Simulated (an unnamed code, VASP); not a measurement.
## Two plane-wave programs on Bi2Ru

File INCAR:

```
SYSTEM = Bi2Ru
ALGO = Fast
EDIFF = 1E-6
ENCUT = 520
GGA = PE
ISIF = 2
ISMEAR = 0
LASPH = .TRUE.
LCHARG = .FALSE.
LREAL = .FALSE.
LWAVE = .FALSE.
NBANDS = 53
NELM = 60
PREC = Accurate
SIGMA = 0.1
```

KPOINTS

```
k-points
0
G
  8 6 4
  0 0 0
```

Contents of POSCAR:

```
Bi2Ru
1.0
    0.0000000000      0.0000000000     -3.1539112015
    2.6136273500     -4.5269353623      0.0000000000
   -7.8408820501     -4.5269353623      0.0000000000
Bi Ru
4 2
Direct
    0.5000000000      0.5000000000      0.8333333333
    0.5000000000      0.0000000000      0.3333333333
    0.5000000000      0.0000000000      0.6666666667
    0.5000000000      0.5000000000      0.1666666667
    1.0000000000      0.5000000000      0.5000000000
    1.0000000000      1.0000000000      0.0000000000
```

Input for the unnamed code:

```yaml
crystal:
  lattice:
    - [0.0, 0.0, -3.1539112015]
    - [2.61362735, -4.5269353623, 0.0]
    - [-7.8408820501, -4.5269353623, 0.0]
  atoms:
    - { symbol: Bi, position: [0.5, 0.5, 0.8333333333] }
    - { symbol: Bi, position: [0.5, 0.0, 0.3333333333] }
    - { symbol: Bi, position: [0.5, 0.0, 0.6666666667] }
    - { symbol: Bi, position: [0.5, 0.5, 0.1666666667] }
    - { symbol: Ru, position: [1.0, 0.5, 0.5] }
    - { symbol: Ru, position: [1.0, 1.0, 0.0] }
basis:
  ecutwfc: 420
kpoints:
  mp_grid: { grid: [8, 6, 4] }
hamiltonian:
  xc: pbe
scf:
  occupations: { method: gaussian, width: 0.1 }
output:
  forces: true
  stress: true
  eigenvalues: true
```

Alike in both runs: task single point; functional PBE; k mesh 8 × 6 × 4; occupations gaussian, width 0.1 eV; no spin polarisation.

|  | VASP | unnamed code |
| --- | --- | --- |
| version | VASP 6.6.1 | unnamed code |
| potentials or method | VASP PAW PBE potentials, release 64 (Bi_d, Ru_pv) | scalar-relativistic, plane waves, PAW |
| plane-wave cutoff (eV) | 520 | 420 |
| valence electrons in the cell | 88 | 92 |

VASP gave:

```
gap on the k mesh at the Fermi level (eV) : none
pressure (GPa)                            : 0.1
rms of the force components (eV/Å)        : 0.004
```

**Question.** Estimate the unnamed code's values.

**Answer.** gap on the k mesh at the Fermi level (eV): none; pressure (GPa): 0.1; rms of the force components (eV/Å): 0.003.

Atom by atom the forces differ by 0.000 eV/Å (rms over components). A gap of «none» marks a metal or a gap that the smearing closes. The functional is the same, so the differences come from potentials, cutoffs and numerics. VASP's potentials hold 88 valence electrons a cell and the unnamed code's 92, so a difference there can come from the potentials and not from the codes.

Spin-orbit coupling is off throughout.

Run times:

- unnamed code: 20 s of wall time on 1 thread of an Arm Neoverse V2, started by `dft run input.yaml --threads 1 --pin off --max-ram 2560MiB --backend cpu --events-out ev --progress --plain --runs-dir out`.

Each time is that of a single run on a host shared with other jobs, which can slow it. A time includes anything else that the run computed. The unnamed code was a development build. These times show the scale of the cost.
